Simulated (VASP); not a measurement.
# CuI in VASP: notebook, part 2 of 2

VASP 6.6.1. The steps go on from the part before.

### 5 Single point, PBE

INCAR

```
PREC = Accurate
ENCUT = 520
EDIFF = 1E-6
ISMEAR = 0
SIGMA = 0.02
LREAL = F
LASPH = T
NELM = 80
ALGO = Normal
ISIF = 2
LWAVE = F
LCHARG = T
GGA = PE
LELF = T
LVHAR = T
NBANDS = 16
```

KPOINTS

```
regular mesh
0
Gamma
  8 8 8
```

POSCAR

```
CuI
1.0
    0.0000000000      2.8620890000      2.8620890000
    2.8620890000      0.0000000000      2.8620890000
    2.8620890000      2.8620890000      0.0000000000
I Cu
1 1
Direct
    0.5000000000      0.5000000000      0.5000000000
    0.0000000000      0.0000000000      0.0000000000
```

Potentials or basis: VASP PAW PBE potentials, release 64 (I, Cu).

Started as:

```console
cat potpaw_PBE.64/I/POTCAR potpaw_PBE.64/Cu/POTCAR > POTCAR
mpirun -np 1 vasp_std > vasp.out
```

OUTCAR:

```text
PREC = Accurate
   ENCUT = 520
   EDIFF = 1E-6
   ISMEAR = 0
   LREAL = F
   LASPH = T
   NELM = 80
   ISIF = 2
   GGA = PE

 ion  position               nearest neighbor table
   1  0.500  0.500  0.500-   2 2.86   2 2.86   2 2.86   2 2.86   2 2.86   2 2.86
   2  0.000  0.000  0.000-   1 2.86   1 2.86   1 2.86   1 2.86   1 2.86   1 2.86

  LATTYP: Found a face centered cubic cell.
 ALAT       =     5.7241780000

  Lattice vectors:

[... 640 lines left out ...]

 [... further k-points ...]

------------------------ aborting loop because EDIFF is reached ----------------------------------------

  FORCE on cell =-STRESS in cart. coord.  units (eV):
  Direction    XX          YY          ZZ          XY          YZ          ZX
  --------------------------------------------------------------------------------------
  -------------------------------------------------------------------------------------
  Total        0.1680078      0.1680078      0.1680078      0.0000000     -0.0000000      0.0000000
  in kB        5.7406455      5.7406455      5.7406455      0.0000000     -0.0000000      0.0000000
  external PRESSURE =       5.7406455 kB  Pullay stress =       0.0000000 kB

 VOLUME and BASIS-vectors are now :
 -----------------------------------------------------------------------------
  energy-cutoff  :      520.00
  volume of cell :       46.89
      direct lattice vectors                 reciprocal lattice vectors
     0.000000000  2.862089000  2.862089000    -0.174697572  0.174697572  0.174697572
     2.862089000  0.000000000  2.862089000     0.174697572 -0.174697572  0.174697572
     2.862089000  2.862089000  0.000000000     0.174697572  0.174697572 -0.174697572

 POSITION                                       TOTAL-FORCE (eV/Angst)
 -----------------------------------------------------------------------------------
      2.86209      2.86209      2.86209         0.000000     -0.000000      0.000000
      0.00000      0.00000      0.00000        -0.000000      0.000000     -0.000000
 -----------------------------------------------------------------------------------
    total drift:                               -0.000000      0.000000      0.000000

  FREE ENERGIE OF THE ION-ELECTRON SYSTEM (eV)
  ---------------------------------------------------
  free  energy   TOTEN  =        -5.0932086028 eV

  energy  without entropy=       -5.0930410205  energy(sigma->0) =       -5.09312481
```

OSZICAR:

```text
N       E                     dE             d eps       ncg     rms          rms(c)
DAV:   1     0.995125703195E+02    0.99513E+02   -0.80924E+03   928   0.126E+03
DAV:   2     0.131749108694E+01   -0.98195E+02   -0.89772E+02  1016   0.234E+02
DAV:   3    -0.512723345412E+01   -0.64447E+01   -0.63011E+01  1248   0.647E+01
DAV:   4    -0.530331464826E+01   -0.17608E+00   -0.17602E+00  1232   0.924E+00
DAV:   5    -0.530836707084E+01   -0.50524E-02   -0.50524E-02  1312   0.155E+00    0.724E+00
DAV:   6    -0.532310157143E+01   -0.14735E-01   -0.32336E+00   992   0.458E+01    0.430E+00
DAV:   7    -0.509260043197E+01    0.23050E+00   -0.90845E-01   968   0.309E+01    0.204E+00
DAV:   8    -0.509772715275E+01   -0.51267E-02   -0.68600E-02  1296   0.502E+00    0.828E-01
DAV:   9    -0.509315769157E+01    0.45695E-02   -0.17746E-02  1176   0.365E+00    0.157E-01
DAV:  10    -0.509334527547E+01   -0.18758E-03   -0.65443E-04  1520   0.523E-01    0.124E-01
DAV:  11    -0.509320445410E+01    0.14082E-03   -0.53276E-04  1176   0.638E-01    0.133E-02
DAV:  12    -0.509320842019E+01   -0.39661E-05   -0.48030E-05  1552   0.845E-02    0.134E-02
DAV:  13    -0.509320860285E+01   -0.18266E-06   -0.12381E-06   744   0.147E-02
   1 F= -.50932086E+01 E0= -.50931248E+01  d E =-.167582E-03
```

It took 34 s on 1 thread of Intel Xeon Platinum 8259CL at 2.50GHz (Skylake/Cascade Lake), shared host; peak memory 0.18 GiB.

Results:

```yaml
Free_energy: -5.0932 eV
Pressure: 0.6 GPa
Band_gap_on_the_k_mesh: zero (band 9 reaches 6.22 eV, above the bottom of band 10 at 5.77 eV)
```

Caveat: spin-orbit coupling is left out, which moves the levels of the heavy elements; semilocal functionals often make such compounds metallic where correlation or magnetic order opens a gap, which also shifts bond lengths.

### 6 Single point, PBE (atoms moved at random)

INCAR

```
SYSTEM = CuI
  ALGO = Normal
  EDIFF = 1E-6
  ENCUT = 520
  GGA = PE
  ISIF = 2
  ISMEAR = -1
  LASPH = .TRUE.
  LCHARG = .FALSE.
  LREAL = .FALSE.
  LWAVE = .FALSE.
  NBANDS = 16
  NELM = 100
  PREC = Accurate
  SIGMA = 0.05
```

KPOINTS

```
k-points
0
G
  8 8 8
  0 0 0
```

POSCAR

```
CuI
1.0
    0.0000000000      2.8620890000      2.8620890000
    2.8620890000      0.0000000000      2.8620890000
    2.8620890000      2.8620890000      0.0000000000
I Cu
1 1
Direct
    0.4870520000      0.5173810000      0.4953980000
   -0.0090840000     -0.0015310000      0.0024350000
```

Potentials or basis: VASP PAW PBE potentials, release 64 (I, Cu).

Started as:

```console
cat potpaw_PBE.64/I/POTCAR potpaw_PBE.64/Cu/POTCAR > POTCAR
mpirun -np 1 vasp_std > vasp.out
```

It took 2.7 min on 1 thread of AMD EPYC 7R13 (Zen 3), shared host; peak memory 0.3 GiB.

It converged, with:

| Item | Value |
| --- | --- |
| Free energy | -5.0949 eV |
| Pressure | 0.5 GPa |
| Band gap on the k mesh | zero (band 9 reaches 6.22 eV, above the bottom of band 10 at 5.77 eV) |

Levels at points of the mesh, in eV from the Fermi level:
| k point | band 6 | band 7 | band 8 | band 9 | band 10 | band 11 | band 12 | band 13 |
| --- | --- | --- | --- | --- | --- | --- | --- | --- |
| (0.00, 0.00, 0.00) | -2.00 | -1.79 | -1.79 | -1.77 | 0.83 | 7.24 | 7.26 | 7.27 |
| (0.50, 0.00, 0.00) | -1.78 | -1.69 | -0.08 | -0.07 | 2.73 | 4.36 | 4.36 | 5.58 |
| (0.00, 0.50, 0.00) | -1.78 | -1.69 | -0.06 | -0.06 | 2.72 | 4.35 | 4.35 | 5.58 |
| (0.00, 0.00, 0.50) | -1.78 | -1.69 | -0.08 | -0.07 | 2.73 | 4.35 | 4.36 | 5.58 |
| (0.50, 0.50, 0.50) | -1.78 | -1.69 | -0.07 | -0.07 | 2.73 | 4.35 | 4.36 | 5.58 |
| (0.50, 0.50, 0.00) | -1.90 | -1.70 | -1.70 | -1.59 | -0.51 | 4.36 | 9.95 | 9.96 |
| (0.00, 0.50, 0.50) | -1.90 | -1.70 | -1.70 | -1.59 | -0.51 | 4.36 | 9.95 | 9.96 |
| (0.50, 0.00, 0.50) | -1.90 | -1.70 | -1.70 | -1.59 | -0.51 | 4.36 | 9.95 | 9.96 |

Caveat: the cell differs from its parent crystal (atoms moved at random); spin-orbit coupling is left out, which moves the levels of the heavy elements; semilocal functionals often make such compounds metallic where correlation or magnetic order opens a gap, which also shifts bond lengths.

### 7 Summary

| level | potentials or basis | smearing | gap on the mesh (eV) | pressure (GPa) |
| --- | --- | --- | --- | --- |
| BLYP+D4 | VASP PAW PBE potentials, release 64 (I, Cu) | gaussian 0.1 eV | none | 0.0 |
| LDA | VASP PAW LDA potentials, release 64 (I, Cu) | gaussian 0.05 eV | none | -5.2 |
| RPBE | VASP PAW PBE potentials, release 64 (I, Cu) | gaussian 0.1 eV | none | 2.7 |
| PBE | VASP PAW PBE potentials, release 64 (I, Cu) | gaussian 0.02 eV | none | 0.6 |
| PBE | VASP PAW PBE potentials, release 64 (I, Cu) | fermi-dirac 0.05 eV | none | 0.5 |

Alike in all rows: task single point; no spin polarisation; cell as given; k mesh 8 × 8 × 8; cutoff (eV) 520.

Caveats: spin-orbit coupling is left out, which moves the levels of the heavy elements; semilocal functionals often make such compounds metallic where correlation or magnetic order opens a gap, which also shifts bond lengths; the PAW data sets were made with another functional, which shifts forces and pressure a little (some runs); pairwise dispersion overbinds metals, which lowers pressure and volume (some runs).

Total energies depend on the potentials used, so only differences within one code and one set of settings carry meaning.
